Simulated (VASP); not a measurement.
# Zn (P6_3/mmc) in VASP: notebook, part 2 of 2

VASP 6.6.1.

## Step 3: Relaxation of cell and atoms, PBE, target pressure 490 GPa, at which the enthalpy is minimised

This run uses another cell than the first one, of 6.54 Å³/atom.

The input, INCAR:

```
PREC = Accurate
ENCUT = 600
EDIFF = 1E-6
ISMEAR = -1
SIGMA = 0.05
LREAL = False
LASPH = True
NELM = 60
ALGO = Normal
ISIF = 3
LWAVE = False
LCHARG = False
GGA = PE
IBRION = 2
NSW = 32
EDIFFG = -0.005
PSTRESS = 4900.0
```

The input, KPOINTS:

```
Automatic mesh
0
Gamma
  21 21 11
```

The input, POSCAR:

```
Zn
1.0
    2.1105152234      0.0000000000      0.0000000000
   -1.0552576117      1.8277597986      0.0000000000
    0.0000000000      0.0000000000      3.3915347017
Zn
2
Direct
    0.3333333333      0.6666666667      0.2500000000
    0.6666666667      0.3333333333      0.7500000000
```

Potentials or basis: VASP PAW PBE potentials, release 64 (Zn).

Run with:

```sh
$ cat potpaw_PBE.64/Zn/POTCAR > POTCAR
$ mpirun -np 1 vasp_std > vasp.out
```

OUTCAR:

```text
PREC = Accurate
   ENCUT = 600
   EDIFF = 1E-6
   ISMEAR = -1
   LREAL = False
   LASPH = True
   NELM = 60
   ISIF = 3
   GGA = PE
   IBRION = 2
   NSW = 32
   EDIFFG = -0.005
   PSTRESS = 4900.0

 ion  position               nearest neighbor table
   1  0.333  0.667  0.250-   2 2.09   2 2.09   2 2.09   2 2.09   2 2.09   2 2.09   2 2.97   2 2.97
                             2 2.97   2 2.97   2 2.97   2 2.97
   2  0.667  0.333  0.750-   1 2.09   1 2.09   1 2.09   1 2.09   1 2.09   1 2.09   1 2.97   1 2.97
                             1 2.97   1 2.97   1 2.97   1 2.97

  LATTYP: Found a hexagonal cell.
 ALAT       =     2.1105152234
 C/A-ratio  =     1.6069700252

  Lattice vectors:

 A1 = (   2.1105152234,   0.0000000000,   0.0000000000)
 A2 = (  -1.0552576117,   1.8277597986,   0.0000000000)
 A3 = (   0.0000000000,   0.0000000000,   3.3915347017)

Analysis of symmetry for initial positions (statically):
=====================================================================
 Subroutine PRICEL returns:
 Original cell was already a primitive cell.

 Routine SETGRP: Setting up the symmetry group for a
 hexagonal supercell.
[... 176 lines left out ...]
  --------------------------------------------------------------------------------------
  -------------------------------------------------------------------------------------
  Total       41.0194734     41.0194734     41.1137954      0.0000000      0.0000000      0.0000000
  in kB     5023.3887448   5023.3887451   5034.9397490      0.0000000      0.0000000      0.0000000
  external PRESSURE =     127.2390796 kB  Pullay stress =    4900.0000000 kB
[... 291 lines left out ...]
--------------------------------------- Ionic step        9  -------------------------------------------

 number of electron      23.9999979 magnetization

 Free energy of the ion-electron system (eV)
  ---------------------------------------------------
  ext. energy  EPLUGINS =         0.00000000
  ---------------------------------------------------
  free energy    TOTEN  =         9.18644818 eV

  energy without entropy =        9.18825778  energy(sigma->0) =        9.18735298

 E-fermi :  14.1895     XC(G=0): -16.7720

 val. band max:       14.1867231808   @ k =   0.2857   0.2857   0.0000
 cond. band min:      14.1932033976   @ k =   0.0000   0.0000   0.0000
 fundamental gap:      0.0064802168
 Fermi energy:        14.1895180943

 k-point     1 :       0.0000    0.0000    0.0000
  band No.  band energies     occupation
      1      -7.2146      2.00000
      2      -2.7933      2.00000
      3       0.5625      2.00000
      4       0.5686      2.00000
      5       0.5686      2.00000
      6       1.0184      2.00000
[... 433 lines left out ...]
      3      -0.5890      2.00000
      4      -0.5500      2.00000
      5       0.6612      2.00000
      6       0.6723      2.00000
[... 8 lines left out ...]
     15      27.1077      0.00000
     16      33.7476      0.00000

 [... further k-points ...]

------------------------ aborting loop because EDIFF is reached ----------------------------------------

  FORCE on cell =-STRESS in cart. coord.  units (eV):
  Direction    XX          YY          ZZ          XY          YZ          ZX
  --------------------------------------------------------------------------------------
  -------------------------------------------------------------------------------------
  Total       40.2901414     40.2901414     40.2889472      0.0000000      0.0000000      0.0000000
  in kB     4900.1636775   4900.1636783   4900.0184400      0.0000000      0.0000000      0.0000000
  external PRESSURE =       0.1152653 kB  Pullay stress =    4900.0000000 kB
[... 21 lines left out ...]
  energy  without entropy=        9.1882577826  energy(sigma->0) =        9.18735298

  enthalpy is  TOTEN    =        49.4752438127 eV   P V=       40.2887956312

 reached required accuracy - stopping structural energy minimisation
```

OSZICAR:

```text
N       E                     dE             d eps       ncg     rms          rms(c)
DAV:   1     0.977215857215E+02    0.97722E+02   -0.13754E+04 10304   0.320E+03
DAV:   2     0.106059602632E+02   -0.87116E+02   -0.85946E+02  9392   0.339E+02
DAV:   3     0.854458588121E+01   -0.20614E+01   -0.20578E+01 10840   0.594E+01
[... 60 lines left out ...]
DAV:   1     0.918634715745E+01    0.23943E-01   -0.91433E-04  9416   0.806E-01    0.958E-02
DAV:   2     0.918643406993E+01    0.86912E-04   -0.15386E-04 11280   0.390E-01    0.384E-02
DAV:   3     0.918644640399E+01    0.12334E-04   -0.17911E-06  9064   0.517E-02    0.144E-02
DAV:   4     0.918644817029E+01    0.17663E-05   -0.22756E-06  7544   0.237E-02    0.822E-04
DAV:   5     0.918644818150E+01    0.11204E-07   -0.27611E-07  4608   0.594E-03
   9 F= 0.49475244E+02 E0= 0.49476149E+02  d E =-.299837E-06
```

Run time: 2 min. Hardware: 1 thread of Intel Xeon 6975P-C (Granite Rapids), shared host; peak memory 0.18 GiB.

What came out:

```
Free energy                                                : 9.1864 eV
Relaxed volume                                             : 6.59 Å³/atom
Relaxed cell                                               : a = 2.115 Å, b = 2.115 Å, c = 3.402 Å, α = 90.00°, β = 90.00°, γ = 120.00°
Space group after relaxing (to 0.1 Å)                      : P6_3/mmc (No. 194)
Energy change on relaxing (the run minimises the enthalpy) : -140.2 meV/atom
Ionic steps                                                : 9
Pressure after relaxing                                    : 490.0 GPa
Band gap on the k mesh                                     : zero (bands 12 and 13 overlap by 3.25 eV)
```

Step by step:
```tsv
step	energy change (eV)	largest force (eV/Å)	pressure (GPa)	volume (Å³)
1	0.0000	0.0000	502.72	13.08
2	-2.7573	0.0000	379.99	14.09
3	-0.2918	0.0000	489.55	13.18
4	-0.2824	0.0000	489.94	13.17
5	-0.2768	0.0000	490.41	13.17
6	-0.2787	0.0000	490.11	13.17
7	-0.2780	0.0000	490.15	13.17
8	-0.3045	0.0000	488.97	13.18
9	-0.2805	0.0000	490.01	13.17
```

Final structure:
```yaml
crystal:
  lattice:
    - [2.11462, 0.00000, 0.00000]
    - [-1.05731, 1.83131, 0.00000]
    - [0.00000, 0.00000, 3.40176]
  atoms:
    - { symbol: Zn, position: [0.33333, 0.66667, 0.25000] }
    - { symbol: Zn, position: [0.66667, 0.33333, 0.75000] }
```

Caveat: the cell is relaxed towards a set pressure, so the run minimises the enthalpy, not the energy.
